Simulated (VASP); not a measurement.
# HfN (Fm-3m) in VASP: single point with PBEsol

Aim: the single point of HfN with PBEsol.

All numbers are computed with VASP 6.6.1; they aren't measurements. Logs are shortened: lines on timing, memory, paths and dates and some standing lists are left out, and cuts for length are marked.

**1. The cell of the first run**

The structure is cubic, space group Fm-3m (No. 225). Conventional cell: a = 4.518 Å, b = 4.518 Å, c = 4.518 Å, α = 90.00°, β = 90.00°, γ = 90.00°. Hf (site symmetry m-3m) has 6 N at 2.26 Å within 3.0 Å. N (site symmetry m-3m) has 6 Hf at 2.26 Å within 3.0 Å.

**2. Single point, PBEsol**

Contents of INCAR:

```
SYSTEM = HfN
  ALGO = Normal
  EDIFF = 1E-7
  ENCUT = 520
  GGA = PS
  ISIF = 2
  ISMEAR = 0
  LASPH = .True.
  LCHARG = .False.
  LREAL = .False.
  LWAVE = .False.
  NBANDS = 40
  NELM = 80
  PREC = Accurate
  SIGMA = 0.15
```

Contents of KPOINTS:

```
k-points
0
Gamma
  10 10 10
  0 0 0
```

Contents of POSCAR:

```
HfN
1.0
    4.5180000000      0.0000000000      0.0000000000
    0.0000000000     -4.5180000000      0.0000000000
    0.0000000000      0.0000000000     -4.5180000000
Hf N
4 4
Direct
    0.0000000000      0.5000000000      0.5000000000
    0.5000000000      0.0000000000      0.5000000000
    0.5000000000      0.5000000000      0.0000000000
    0.0000000000      0.0000000000      0.0000000000
    0.5000000000      0.0000000000      0.0000000000
    0.0000000000      0.5000000000      0.0000000000
    0.0000000000      0.0000000000      0.5000000000
    0.5000000000      0.5000000000      0.5000000000
```

Potentials or basis: VASP PAW PBE potentials, release 64 (Hf_pv, N).

On the command line:

```
> cat potpaw_PBE.64/Hf_pv/POTCAR potpaw_PBE.64/N/POTCAR > POTCAR
> mpirun -np 1 vasp_std > vasp.out
```

OUTCAR:

```text
SYSTEM = HfN
   EDIFF = 1E-7
   ENCUT = 520
   GGA = PS
   ISIF = 2
   ISMEAR = 0
   LASPH = .True.
   LREAL = .False.
   NELM = 80
   PREC = Accurate

 ion  position               nearest neighbor table
   1  0.000  0.500  0.500-   6 2.26   7 2.26   8 2.26   6 2.26   7 2.26   8 2.26   3 3.19   4 3.19
                             2 3.19   2 3.19   4 3.19   3 3.19   4 3.19   2 3.19   3 3.19   4 3.19
   2  0.500  0.000  0.500-   5 2.26   7 2.26   8 2.26   5 2.26   8 2.26   7 2.26   3 3.19   4 3.19
                             1 3.19   1 3.19   3 3.19   3 3.19   3 3.19   1 3.19   4 3.19   4 3.19
   3  0.500  0.500  0.000-   5 2.26   6 2.26   8 2.26   8 2.26   5 2.26   6 2.26   1 3.19   2 3.19
                             1 3.19   2 3.19   4 3.19   2 3.19   2 3.19   1 3.19   4 3.19   4 3.19
   4  0.000  0.000  0.000-   5 2.26   6 2.26   7 2.26   7 2.26   6 2.26   5 2.26   1 3.19   2 3.19
                             1 3.19   1 3.19   3 3.19   2 3.19   1 3.19   2 3.19   3 3.19   3 3.19
   5  0.500  0.000  0.000-   2 2.26   3 2.26   4 2.26   2 2.26   3 2.26   4 2.26
   6  0.000  0.500  0.000-   1 2.26   3 2.26   4 2.26   1 2.26   4 2.26   3 2.26
   7  0.000  0.000  0.500-   1 2.26   2 2.26   4 2.26   4 2.26   1 2.26   2 2.26
   8  0.500  0.500  0.500-   1 2.26   2 2.26   3 2.26   3 2.26   2 2.26   1 2.26

  LATTYP: Found a simple cubic cell.
 ALAT       =     4.5180000000

  Lattice vectors:

 A1 = (   4.5180000000,   0.0000000000,   0.0000000000)
 A2 = (   0.0000000000,  -4.5180000000,   0.0000000000)
 A3 = (   0.0000000000,   0.0000000000,  -4.5180000000)

Analysis of symmetry for initial positions (statically):
=====================================================================
 Subroutine PRICEL returns following result:

  LATTYP: Found a face centered cubic cell.
 ALAT       =     4.5180000000

  Lattice vectors:

 A1 = (   2.2590000000,   2.2590000000,   0.0000000000)
 A2 = (   2.2590000000,   0.0000000000,  -2.2590000000)
 A3 = (   0.0000000000,   2.2590000000,  -2.2590000000)

   4 primitive cells build up your supercell.

 Routine SETGRP: Setting up the symmetry group for a
 simple cubic supercell.

 Subroutine GETGRP returns: Found 48 space group operations
 (whereof 48 operations were pure point group operations)
 out of a pool of 48 trial point group operations.

The static configuration has the point symmetry O_h .

Analysis of symmetry for dynamics (positions and initial velocities):
=====================================================================
 Subroutine PRICEL returns following result:

[... 120 lines left out ...]
   EDIFFG = 0.1E-05   stopping-criterion for IOM
   NSW    =      0    number of steps for IOM
   IBRION =     -1    ionic relax: 0-MD 1-quasi-New 2-CG
   NFREE  =      0    steps in history (QN), initial steepest desc. (CG)
   ISIF   =      2    stress and relaxation
   ISYM   =      2    0-nonsym 1-usesym 2-fastsym
   POTIM  = 0.5000    time-step for ionic-motion
   TEBEG  =    0.0;   TEEND  =   0.0 temperature during run
   PSTRESS=    0.0 pullay stress
   NELECT =      60.0000    total number of electrons
   NUPDOWN=      -1.0000    fix difference up-down
   EMIN   =  10.00;   EMAX   =-10.00  energy-range for DOS
   EFERMI =   0.00;   METHOD = LEGACY
   ISMEAR =     0;   SIGMA  =   0.15  broadening in eV -4-tet -1-fermi 0-gaus
   EFERMI_NEDOS =   21; number of points for ismear=-14 and -15
   IALGO  =     38    algorithm
   IMIX   =      4    mixing-type and parameters
     AMIX     =   0.40;   BMIX     =  1.00
     AMIX_MAG =   1.60;   BMIX_MAG =  1.00
  volume/ion in A,a.u.               =      11.53        77.79
  Fermi-wavevector in a.u.,A,eV,Ry     =   1.418553  2.680677 27.378918  2.012294
  Thomas-Fermi vector in A             =   2.539667
   LORBIT       =      0    0 simple, 1 ext, 2 COOP (PROOUT), +10 PAW based schemes
   GGA     = PS    functional components
   LHFCALC =     F    Hartree Fock is set to
   AEXX    =    0.0000 exact exchange contribution
   IVDW    =     0    specifies the selected vdW correction
   LEPSILON=     F    determine dielectric tensor
   LRPA    =     F    only Hartree local field effects (RPA)
 non-spin polarized calculation
 Gauss-broadening in eV      SIGMA  =   0.15
  energy-cutoff  :      520.00
  volume of cell :       92.22
 maximum number of plane-waves:      2517
 NGX is ok and might be reduce to    36

 number of electron      60.0000003 magnetization

 Free energy of the ion-electron system (eV)
  ---------------------------------------------------
  ext. energy  EPLUGINS =         0.00000000
  ---------------------------------------------------
  free energy    TOTEN  =       -91.94930781 eV

  energy without entropy =      -91.91502772  energy(sigma->0) =      -91.93216777

 E-fermi :   8.2367     XC(G=0): -12.8938

 val. band max:        8.2166691955   @ k =   0.4000   0.1000   0.0000
 cond. band min:       8.2428839718   @ k =   0.2000   0.2000   0.0000
 fundamental gap:      0.0262147763
 Fermi energy:         8.2366902770

 k-point     1 :       0.0000    0.0000    0.0000
  band No.  band energies     occupation
      1     -23.6615      2.00000
      2     -23.6615      2.00000
      3     -23.6615      2.00000
      4     -23.1710      2.00000
      5     -23.1710      2.00000
      6     -23.1710      2.00000
[... 1021 lines left out ...]
     39      12.2744      0.00000
     40      12.7869      0.00000

 [... further k-points ...]
[... 5 lines left out ...]
  --------------------------------------------------------------------------------------
  -------------------------------------------------------------------------------------
  Total       -2.9698138     -2.9698138     -2.9698138      0.0000000      0.0000000      0.0000000
  in kB      -51.5942282    -51.5942282    -51.5942282      0.0000000      0.0000000      0.0000000
  external PRESSURE =     -51.5942282 kB  Pullay stress =       0.0000000 kB

 VOLUME and BASIS-vectors are now :
 -----------------------------------------------------------------------------
  energy-cutoff  :      520.00
  volume of cell :       92.22
      direct lattice vectors                 reciprocal lattice vectors
     4.518000000  0.000000000  0.000000000     0.221336875  0.000000000  0.000000000
     0.000000000 -4.518000000  0.000000000     0.000000000 -0.221336875  0.000000000
     0.000000000  0.000000000 -4.518000000     0.000000000  0.000000000 -0.221336875

 POSITION                                       TOTAL-FORCE (eV/Angst)
 -----------------------------------------------------------------------------------
      0.00000     -2.25900     -2.25900         0.000000     -0.000000     -0.000000
      2.25900      0.00000     -2.25900         0.000000      0.000000      0.000000
      2.25900     -2.25900      0.00000        -0.000000      0.000000      0.000000
      0.00000      0.00000      0.00000         0.000000     -0.000000     -0.000000
      2.25900      0.00000      0.00000         0.000000     -0.000000     -0.000000
      0.00000     -2.25900      0.00000        -0.000000     -0.000000     -0.000000
      0.00000      0.00000     -2.25900         0.000000     -0.000000     -0.000000
      2.25900     -2.25900     -2.25900         0.000000     -0.000000     -0.000000
 -----------------------------------------------------------------------------------
    total drift:                                0.000000     -0.000000     -0.000000

  FREE ENERGIE OF THE ION-ELECTRON SYSTEM (eV)
  ---------------------------------------------------
  free  energy   TOTEN  =       -91.9493078072 eV

  energy  without entropy=      -91.9150277236  energy(sigma->0) =      -91.93216777
```

stdout:

```text
POSCAR found type information on POSCAR HfN
 POSCAR found :  2 types and       8 ions
 scaLAPACK will be used
 -----------------------------------------------------------------------------
|                                                                             |
|                                                                             |
|     You enforced a specific xc type in the INCAR file but a different       |
|     I HOPE YOU KNOW WHAT YOU ARE DOING!                                     |
|                                                                             |
 -----------------------------------------------------------------------------

 LDA part: xc-table for (Slater+PW92), standard interpolation
 POSCAR, INCAR and KPOINTS ok, starting setup
 FFT: planning ... GRIDC
 FFT: planning ... GRID_SOFT
 FFT: planning ... GRID
 WAVECAR not read
 entering main loop
```

It took 88 s on 1 thread of Intel Xeon 6975P-C (Granite Rapids), shared host; peak memory 0.3 GiB.

What came out:

| Property | Result |
| --- | --- |
| Free energy | -91.9493 eV |
| Pressure | -5.2 GPa |
| Band gap on the k mesh | zero (bands 30 and 31 overlap by 6.30 eV) |

Caveat: the cell stands under tension; the PAW data sets were made with another functional, which shifts forces and pressure a little; spin-orbit coupling is left out, which moves the levels of the heavy elements.

The gap in the log of VASP goes by the Fermi energy; the results here count the filled bands.